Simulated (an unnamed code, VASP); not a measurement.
Mo in VASP and in the unnamed code

INCAR

```
PREC = Accurate
ENCUT = 520
EDIFF = 1E-7
ISMEAR = 0
SIGMA = 0.15
LREAL = F
LASPH = T
NELM = 80
ALGO = Fast
ISIF = 2
LWAVE = F
LCHARG = F
GGA = PS
NBANDS = 13
```

The input KPOINTS:

```
Automatic mesh
0
Gamma
  22 22 22
```

The input POSCAR:

```
Mo
1.0
   -1.6416950000      1.5710000000      1.5710000000
    1.6416950000     -1.5710000000      1.5710000000
    1.6416950000      1.5710000000     -1.5710000000
Mo
1
Direct
    0.0000000000      0.0000000000      0.0000000000
```

Input for the unnamed code:

```yaml
crystal:
  lattice:
    - [-1.641695, 1.571, 1.571]
    - [1.641695, -1.571, 1.571]
    - [1.641695, 1.571, -1.571]
  atoms:
    - { symbol: Mo, position: [0.0, 0.0, 0.0] }
basis:
  ecutwfc: 420
kpoints:
  mp_grid: { grid: [22, 22, 22] }
hamiltonian:
  xc: pbesol
scf:
  occupations: { method: gaussian, width: 0.15 }
output:
  forces: true
  stress: true
  eigenvalues: true
```

Change from the starting cell: strain +0.0450 x Voigt [1, 0, 0, 0, 0, 0], atoms carried along.

Alike in both runs: task single point; functional PBEsol; k mesh 22 × 22 × 22; occupations gaussian, width 0.15 eV; no spin polarisation.

|  | VASP | unnamed code |
| --- | --- | --- |
| version | VASP 6.6.1 | unnamed code |
| potentials or method | VASP PAW PBE potentials, release 64 (Mo_sv) | scalar-relativistic, plane waves, PAW |
| plane-wave cutoff (eV) | 520 | 420 |
| valence electrons in the cell | 14 | 14 |

|  | VASP | unnamed code | unnamed code less VASP |
| --- | --- | --- | --- |
| gap on the k mesh at the Fermi level (eV) | none | none | - |
| pressure (GPa) | -13.2 | -13.6 | -0.44 |
| traceless stress, the component that is largest in VASP (GPa) | -7.89 | -7.89 | -0.002 |

VASP's potentials were made for PBE, not for PBEsol. A gap of «none» marks a metal or a gap that the smearing closes. With one functional, cell and mesh, what is left measures potentials, basis and numerics.
